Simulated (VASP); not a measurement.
# LuH2 (Fm-3m) in VASP: further runs

Runs on LuH2. Level: PBEsol. Tasks: single point.

All numbers are computed with VASP 6.6.1; they aren't measurements. Logs are shortened: lines on timing, memory, paths and dates and some standing lists are left out, and cuts for length are marked.

## 1. The cell of the first run

Symmetry: Fm-3m, No. 225, cubic system. The conventional cell has a = 5.033 Å, b = 5.033 Å, c = 5.033 Å, α = 90.00°, β = 90.00°, γ = 90.00°. Lu (site symmetry m-3m) has 8 H at 2.18 Å within 2.9 Å. Within 2.9 Å of H (site symmetry -43m) lie 4 Lu at 2.18 Å and 6 H at 2.52 Å.

## 2. Single point, PBEsol

The input, INCAR:

```
  PREC = Accurate
  ENCUT = 600
  EDIFF = 1E-6
  ISMEAR = 1
  SIGMA = 0.15
  LREAL = False
  LASPH = True
  NELM = 120
  ALGO = Normal
  ISIF = 2
  LWAVE = False
  LCHARG = False
  GGA = PS
  NBANDS = 20
  GGA_COMPAT = False
```

The input, KPOINTS:

```
regular mesh
0
Gamma
  12 12 12
```

The input, POSCAR:

```
LuH2
1.0
    0.0000000000      2.5165000000      2.5165000000
    2.5165000000      0.0000000000      2.5165000000
    2.5165000000      2.5165000000      0.0000000000
Lu H
1 2
Direct
    0.0000000000      0.0000000000      0.0000000000
    0.2500000000      0.2500000000      0.2500000000
    0.7500000000      0.7500000000      0.7500000000
```

Potentials or basis: VASP PAW PBE potentials, release 64 (Lu, H).

Started as:

```bash
$ cat potpaw_PBE.64/Lu/POTCAR potpaw_PBE.64/H/POTCAR > POTCAR
$ mpirun -np 1 vasp_std > vasp.out
```

OUTCAR:

```text
PREC = Accurate
   ENCUT = 600
   EDIFF = 1E-6
   ISMEAR = 1
   LREAL = False
   LASPH = True
   NELM = 120
   ISIF = 2
   GGA = PS

 ion  position               nearest neighbor table
   1  0.000  0.000  0.000-   3 2.18   3 2.18   3 2.18   2 2.18   2 2.18   2 2.18   3 2.18   2 2.18

   2  0.250  0.250  0.250-   1 2.18   1 2.18   1 2.18   1 2.18
   3  0.750  0.750  0.750-   1 2.18   1 2.18   1 2.18   1 2.18

  LATTYP: Found a face centered cubic cell.
 ALAT       =     5.0330000000

  Lattice vectors:

 A1 = (   0.0000000000,   2.5165000000,   2.5165000000)
 A2 = (   2.5165000000,   0.0000000000,   2.5165000000)
 A3 = (   2.5165000000,   2.5165000000,   0.0000000000)

Analysis of symmetry for initial positions (statically):
=====================================================================
 Subroutine PRICEL returns:
 Original cell was already a primitive cell.

 Routine SETGRP: Setting up the symmetry group for a
 face centered cubic supercell.

 Subroutine GETGRP returns: Found 48 space group operations
 (whereof 48 operations were pure point group operations)
 out of a pool of 48 trial point group operations.

The static configuration has the point symmetry O_h .

Analysis of symmetry for dynamics (positions and initial velocities):
=====================================================================
 Subroutine PRICEL returns:
 Original cell was already a primitive cell.

 Routine SETGRP: Setting up the symmetry group for a
 face centered cubic supercell.

 Subroutine GETGRP returns: Found 48 space group operations
 (whereof 48 operations were pure point group operations)
 out of a pool of 48 trial point group operations.

The dynamic configuration has the point symmetry O_h .

 Subroutine INISYM returns: Found 48 space group operations
 (whereof 48 operations are pure point group operations),
 and found     1 'primitive' translations

----------------------------------------------------------------------------------------

                                     Primitive cell

  volume of cell :      31.8728

  direct lattice vectors                    reciprocal lattice vectors
     0.000000000  2.516500000  2.516500000    -0.198688655  0.198688655  0.198688655
     2.516500000  0.000000000  2.516500000     0.198688655 -0.198688655  0.198688655
     2.516500000  2.516500000  0.000000000     0.198688655  0.198688655 -0.198688655

  length of vectors
     3.558868430  3.558868430  3.558868430     0.344138845  0.344138845  0.344138845

  position of ions in fractional coordinates (direct lattice)
     0.000000000  0.000000000  0.000000000
     0.250000000  0.250000000  0.250000000
     0.750000000  0.750000000  0.750000000

  ion indices of the primitive-cell ions
   primitive index   ion index
                 1           1
                 2           2
                 3           3

----------------------------------------------------------------------------------------

 KPOINTS: regular mesh

Automatic generation of k-mesh.
 Grid dimensions read from file:
 generate k-points for:   12   12   12

 Generating k-lattice:

  Cartesian coordinates                     Fractional coordinates (reciprocal lattice)
    -0.016557388  0.016557388  0.016557388     0.083333333  0.000000000  0.000000000
     0.016557388 -0.016557388  0.016557388     0.000000000  0.083333333  0.000000000
     0.016557388  0.016557388 -0.016557388     0.000000000  0.000000000  0.083333333

  Length of vectors
     0.028678237  0.028678237  0.028678237

  Shift w.r.t. Gamma in fractional coordinates (k-lattice)
     0.000000000  0.000000000  0.000000000

 Subroutine IBZKPT returns following result:
 ===========================================

 Found     72 irreducible k-points:

 Following reciprocal coordinates:
            Coordinates               Weight
  0.000000  0.000000  0.000000      1.000000
  0.083333  0.000000  0.000000      8.000000
  0.166667  0.000000  0.000000      8.000000
  0.250000  0.000000  0.000000      8.000000
  0.333333  0.000000  0.000000      8.000000
  0.416667  0.000000  0.000000      8.000000
[... 16 lines left out ...]
  0.500000  0.166667  0.000000     24.000000
 -0.416667  0.166667  0.000000     24.000000
 [... further k-points ...]
   k-points           NKPTS =     72   k-points in BZ     NKDIM =     72   number of bands    NBANDS=     20
   number of dos      NEDOS =    301   number of ions     NIONS =      3
   total plane-waves  NPLWV =  21952
   dimension x,y,z NGX =    28 NGY =   28 NGZ =   28
   dimension x,y,z NGXF=    56 NGYF=   56 NGZF=   56
   ions per type =               1   2
   NGX,Y,Z   is equivalent  to a cutoff of  13.08, 13.08, 13.08 a.u.
   NGXF,Y,Z  is equivalent  to a cutoff of  26.16, 26.16, 26.16 a.u.
 SYSTEM =  unknown system
   PREC   = accura    normal or accurate (medium, high low for compatibility)
   ISTART =      0    job   : 0-new  1-cont  2-samecut
   ICHARG =      2    charge: 1-file 2-atom 10-const
   ISPIN  =      1    spin polarized calculation?
   LNONCOLLINEAR =      F non collinear calculations
   LSORBIT =      F    spin-orbit coupling
   LASPH  =      T    aspherical Exc in radial PAW
   ENCUT  =  600.0 eV  44.10 Ry    6.64 a.u.   7.11  7.11  7.11*2*pi/ulx,y,z
   NELM   =    120;   NELMIN=  2; NELMDL= -5     # of ELM steps
   EDIFF  = 0.1E-05   stopping-criterion for ELM
   LREAL  =      F    real-space projection
   EDIFFG = 0.1E-04   stopping-criterion for IOM
   NSW    =      0    number of steps for IOM
   IBRION =     -1    ionic relax: 0-MD 1-quasi-New 2-CG
   NFREE  =      0    steps in history (QN), initial steepest desc. (CG)
   ISIF   =      2    stress and relaxation
   ISYM   =      2    0-nonsym 1-usesym 2-fastsym
   POTIM  = 0.5000    time-step for ionic-motion
   TEBEG  =    0.0;   TEEND  =   0.0 temperature during run
   PSTRESS=    0.0 pullay stress
   NELECT =      27.0000    total number of electrons
   NUPDOWN=      -1.0000    fix difference up-down
   EMIN   =  10.00;   EMAX   =-10.00  energy-range for DOS
   EFERMI =   0.00;   METHOD = LEGACY
   ISMEAR =     1;   SIGMA  =   0.15  broadening in eV -4-tet -1-fermi 0-gaus
   EFERMI_NEDOS =   21; number of points for ismear=-14 and -15
   IALGO  =     38    algorithm
   IMIX   =      4    mixing-type and parameters
     AMIX     =   0.40;   BMIX     =  1.00
     AMIX_MAG =   1.60;   BMIX_MAG =  1.00
  volume/ion in A,a.u.               =      10.62        71.70
  Fermi-wavevector in a.u.,A,eV,Ry     =   1.549016  2.927215 32.646494  2.399450
  Thomas-Fermi vector in A             =   2.653883
   LORBIT       =      0    0 simple, 1 ext, 2 COOP (PROOUT), +10 PAW based schemes
   GGA     = PS    functional components
   LHFCALC =     F    Hartree Fock is set to
   AEXX    =    0.0000 exact exchange contribution
   IVDW    =     0    specifies the selected vdW correction
   LEPSILON=     F    determine dielectric tensor
   LRPA    =     F    only Hartree local field effects (RPA)
 non-spin polarized calculation
 Methfessel and Paxton  Order N= 1 SIGMA  =   0.15
  energy-cutoff  :      600.00
  volume of cell :       31.87
 maximum number of plane-waves:      1090
   NGX = 15   NGY = 15   NGZ = 15

 number of electron      27.0000002 magnetization

 Free energy of the ion-electron system (eV)
  ---------------------------------------------------
  ext. energy  EPLUGINS =         0.00000000
  ---------------------------------------------------
  free energy    TOTEN  =       -13.68942795 eV

  energy without entropy =      -13.69000604  energy(sigma->0) =      -13.68962065

 E-fermi :   2.4512     XC(G=0): -11.1905

 val. band max:        2.4316928576   @ k =   0.5000   0.2500   0.0833
 cond. band min:       2.6967432675   @ k =  -0.2500   0.2500   0.0833
 fundamental gap:      0.2650504099
 Fermi energy:         2.4512375254

 k-point     1 :       0.0000    0.0000    0.0000
  band No.  band energies     occupation
      1     -53.6182      2.00000
      2     -24.1310      2.00000
      3     -24.1310      2.00000
      4     -24.1310      2.00000
      5      -6.7550      2.00000
      6      -2.6828      2.00000
[... 12 lines left out ...]
     19      12.5678      0.00000
     20      14.8497      0.00000

 k-point     2 :       0.0833    0.0000    0.0000
  band No.  band energies     occupation
      1     -53.6167      2.00000
      2     -24.1621      2.00000
      3     -24.1348      2.00000
      4     -24.1348      2.00000
      5      -6.5930      2.00000
      6      -2.6837      2.00000
[... 12 lines left out ...]
     19      11.8424      0.00000
     20      15.2345      0.00000

 k-point     3 :       0.1667    0.0000    0.0000
  band No.  band energies     occupation
      1     -53.6128      2.00000
      2     -24.2459      2.00000
      3     -24.1452      2.00000
      4     -24.1452      2.00000
      5      -6.1353      2.00000
      6      -2.6857      2.00000
[... 12 lines left out ...]
     19      10.8879      0.00000
     20      15.2138      0.00000

 k-point     4 :       0.2500    0.0000    0.0000
  band No.  band energies     occupation
      1     -53.6074      2.00000
      2     -24.3576      2.00000
      3     -24.1593      2.00000
      4     -24.1593      2.00000
      5      -5.4716      2.00000
      6      -2.6866      2.00000
[... 12 lines left out ...]
     19      10.6721      0.00000
     20      13.1147      0.00000

 k-point     5 :       0.3333    0.0000    0.0000
  band No.  band energies     occupation
      1     -53.6019      2.00000
      2     -24.4664      2.00000
      3     -24.1734      2.00000
      4     -24.1734      2.00000
      5      -4.7675      2.00000
      6      -2.6816      2.00000
[... 12 lines left out ...]
     19      10.9857      0.00000
     20      11.7742      0.00000

 k-point     6 :       0.4167    0.0000    0.0000
  band No.  band energies     occupation
      1     -53.5979      2.00000
      2     -24.5442      2.00000
      3     -24.1836      2.00000
      4     -24.1836      2.00000
      5      -4.2513      2.00000
      6      -2.6689      2.00000
[... 12 lines left out ...]
     19       9.4877      0.00000
     20      13.1914      0.00000

 k-point     7 :       0.5000    0.0000    0.0000
  band No.  band energies     occupation
      1     -53.5965      2.00000
      2     -24.5724      2.00000
      3     -24.1874      2.00000
      4     -24.1874      2.00000
      5      -4.0742      2.00000
      6      -2.6610      2.00000
[... 12 lines left out ...]
     19       8.9197      0.00000
     20      13.7106      0.00000
[... 277 lines left out ...]
 k-point    20 :       0.2500    0.1667    0.0000
  band No.  band energies     occupation
      1     -53.6069      2.00000
      2     -24.3187      2.00000
      3     -24.1857      2.00000
      4     -24.1844      2.00000
      5      -5.3870      2.00000
      6      -2.6905      2.00000
[... 12 lines left out ...]
     19      11.4410      0.00000
     20      13.9360      0.00000

 k-point    21 :       0.3333    0.1667    0.0000
  band No.  band energies     occupation
      1     -53.6019      2.00000
      2     -24.4072      2.00000
      3     -24.2057      2.00000
      4     -24.2009      2.00000
      5      -4.7028      2.00000
      6      -2.6906      2.00000
[... 12 lines left out ...]
     19      11.3144      0.00000
     20      11.8310      0.00000

 k-point    22 :       0.4167    0.1667    0.0000
  band No.  band energies     occupation
      1     -53.5975      2.00000
      2     -24.4836      2.00000
      3     -24.2316      2.00000
      4     -24.2100      2.00000
      5      -4.0470      2.00000
      6      -2.6809      2.00000
[... 12 lines left out ...]
     19       9.8588      0.00000
     20      12.2287      0.00000

 k-point    23 :       0.5000    0.1667    0.0000
  band No.  band energies     occupation
      1     -53.5947      2.00000
      2     -24.5281      2.00000
      3     -24.2555      2.00000
      4     -24.2105      2.00000
      5      -3.6574      2.00000
      6      -2.6628      2.00000
[... 12 lines left out ...]
     19       9.7024      0.00000
     20      12.6062      0.00000

 k-point    24 :      -0.4167    0.1667    0.0000
  band No.  band energies     occupation
      1     -53.5944      2.00000
      2     -24.5310      2.00000
      3     -24.2698      2.00000
      4     -24.2023      2.00000
      5      -3.6165      2.00000
      6      -2.6582      2.00000
[... 12 lines left out ...]
     19       9.8056      0.00000
     20      12.2305      0.00000

 [... further k-points ...]

------------------------ aborting loop because EDIFF is reached ----------------------------------------

  FORCE on cell =-STRESS in cart. coord.  units (eV):
  Direction    XX          YY          ZZ          XY          YZ          ZX
  --------------------------------------------------------------------------------------
  -------------------------------------------------------------------------------------
  Total       -0.7468961     -0.7468961     -0.7468961      0.0000000     -0.0000000     -0.0000000
  in kB      -37.5448169    -37.5448169    -37.5448169      0.0000000     -0.0000000     -0.0000000
  external PRESSURE =     -37.5448169 kB  Pullay stress =       0.0000000 kB

 VOLUME and BASIS-vectors are now :
 -----------------------------------------------------------------------------
  energy-cutoff  :      600.00
  volume of cell :       31.87
      direct lattice vectors                 reciprocal lattice vectors
     0.000000000  2.516500000  2.516500000    -0.198688655  0.198688655  0.198688655
     2.516500000  0.000000000  2.516500000     0.198688655 -0.198688655  0.198688655
     2.516500000  2.516500000  0.000000000     0.198688655  0.198688655 -0.198688655

 POSITION                                       TOTAL-FORCE (eV/Angst)
 -----------------------------------------------------------------------------------
      0.00000      0.00000      0.00000         0.000000     -0.000000      0.000000
      1.25825      1.25825      1.25825         0.000000      0.000000     -0.000000
      3.77475      3.77475      3.77475        -0.000000     -0.000000      0.000000
 -----------------------------------------------------------------------------------
    total drift:                               -0.000000     -0.000000      0.000000

  FREE ENERGIE OF THE ION-ELECTRON SYSTEM (eV)
  ---------------------------------------------------
  free  energy   TOTEN  =       -13.6894279456 eV

  energy  without entropy=      -13.6900060450  energy(sigma->0) =      -13.68962065
```

Wall time 46 s (1 thread of Intel Xeon 8481C, shared host); peak memory 0.21 GiB.

What came out:

```
Free energy            : -13.6894 eV
Pressure               : -3.8 GPa
Band gap on the k mesh : zero (an odd number of electrons rules out a gap without spin polarisation)
```

Levels at points of the mesh, in eV from the Fermi level:
```
           k point  band 9  band 10  band 11  band 12  band 13  band 14  band 15  band 16  band 17  band 18
(0.00, 0.00, 0.00)   -4.83    -4.76    -4.76    -4.76    -0.36     1.45     1.45     1.45     4.28     4.28
(0.50, 0.00, 0.00)   -4.81    -4.78    -4.78    -4.76    -3.79     1.52     1.52     4.99     5.80     5.80
(0.50, 0.50, 0.00)   -4.82    -4.80    -4.79    -4.79    -3.86    -2.26     6.01     6.09     6.09     6.57
```

Caveat: the cell stands under tension; the PAW data sets were made with another functional, which shifts forces and pressure a little; spin-orbit coupling is left out, which moves the levels of the heavy elements; an odd number of electrons without spin polarisation forces a metal; a magnetic or distorted state may lie lower.

## 3. Single point, PBEsol

This run uses another cell than the first one, of 10.94 Å³/atom.

The input, INCAR:

```
SYSTEM = LuH2
PREC = Accurate
ENCUT = 600
EDIFF = 1E-6
ISMEAR = 1
SIGMA = 0.15
LREAL = .FALSE.
LASPH = .TRUE.
NELM = 120
ALGO = Normal
ISIF = 2
LWAVE = .FALSE.
LCHARG = .FALSE.
GGA = PS
NBANDS = 20
GGA_COMPAT = .FALSE.
```

The input, KPOINTS:

```
regular mesh
0
G
  12 12 12
  0 0 0
```

The input, POSCAR:

```
LuH2
1.0
    0.0000000000      2.5414174621      2.5414174621
    2.5414174621      0.0000000000      2.5414174621
    2.5414174621      2.5414174621      0.0000000000
Lu H
1 2
Direct
    0.0000000000      0.0000000000      0.0000000000
    0.2500000000      0.2500000000      0.2500000000
    0.7500000000      0.7500000000      0.7500000000
```

Potentials or basis: VASP PAW PBE potentials, release 64 (Lu, H).

Started as:

```bash
$ cat potpaw_PBE.64/Lu/POTCAR potpaw_PBE.64/H/POTCAR > POTCAR
$ mpirun -np 1 vasp_std > vasp.out
```

Run time: 51 s. Hardware: 1 thread of Intel Xeon 8481C, shared host; peak memory 0.23 GiB.

The run converged. Its results:

| Item | Value |
| --- | --- |
| Free energy | -13.6605 eV |
| Pressure | -6.1 GPa |
| Band gap on the k mesh | zero (an odd number of electrons rules out a gap without spin polarisation) |

Levels at points of the mesh, in eV from the Fermi level:
| k point | band 9 | band 10 | band 11 | band 12 | band 13 | band 14 | band 15 | band 16 | band 17 | band 18 |
| --- | --- | --- | --- | --- | --- | --- | --- | --- | --- | --- |
| (0.00, 0.00, 0.00) | -4.92 | -4.86 | -4.86 | -4.86 | -0.44 | 1.41 | 1.41 | 1.41 | 4.14 | 4.14 |
| (0.50, 0.00, 0.00) | -4.91 | -4.88 | -4.88 | -4.86 | -3.86 | 1.48 | 1.48 | 4.89 | 5.61 | 5.61 |
| (0.50, 0.50, 0.00) | -4.92 | -4.89 | -4.88 | -4.88 | -3.94 | -2.21 | 5.81 | 5.89 | 5.89 | 6.36 |

Caveat: the cell stands under tension; the PAW data sets were made with another functional, which shifts forces and pressure a little; spin-orbit coupling is left out, which moves the levels of the heavy elements; an odd number of electrons without spin polarisation forces a metal; a magnetic or distorted state may lie lower.

The gap in the log of VASP goes by the Fermi energy; the results here count the filled bands.